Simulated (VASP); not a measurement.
Here is a VASP 6.6.1 calculation.

The input INCAR:

```
SYSTEM = Pd
  PREC = Accurate
  ENCUT = 500
  EDIFF = 1E-6
  ISMEAR = 0
  SIGMA = 0.1
  LREAL = .False.
  LASPH = .True.
  NELM = 120
  ALGO = Normal
  ISIF = 2
  LWAVE = .False.
  LCHARG = .False.
  GGA = PE
  NBANDS = 11
  GGA_COMPAT = .False.
```

KPOINTS

```
Automatic mesh
0
Gamma
  18 18 18
  0 0 0
```

Contents of POSCAR:

```
Pd
1.0
    0.0000000000      1.9711222577      1.9711222577
    1.9711222577      0.0000000000      1.9711222577
    1.9711222577      1.9711222577      0.0000000000
Pd
1
Direct
    0.0000000000      0.0000000000      0.0000000000
```

Potentials or basis: VASP PAW PBE potentials, release 64 (Pd).

The run is started by

```console
$ cat potpaw_PBE.64/Pd/POTCAR > POTCAR
$ mpirun -np 1 vasp_std > vasp.out
```

Q: What does it give for the band gap on the k mesh?

A: Zero (bands 5 and 6 overlap by 1.48 eV).

Q: Estimate the pressure.

A: -0.2 GPa.

Timing: the PBE single point behind this took 22 s (wall time) on one MPI rank of Intel Xeon 8481C. The host was shared, so the time is rough.
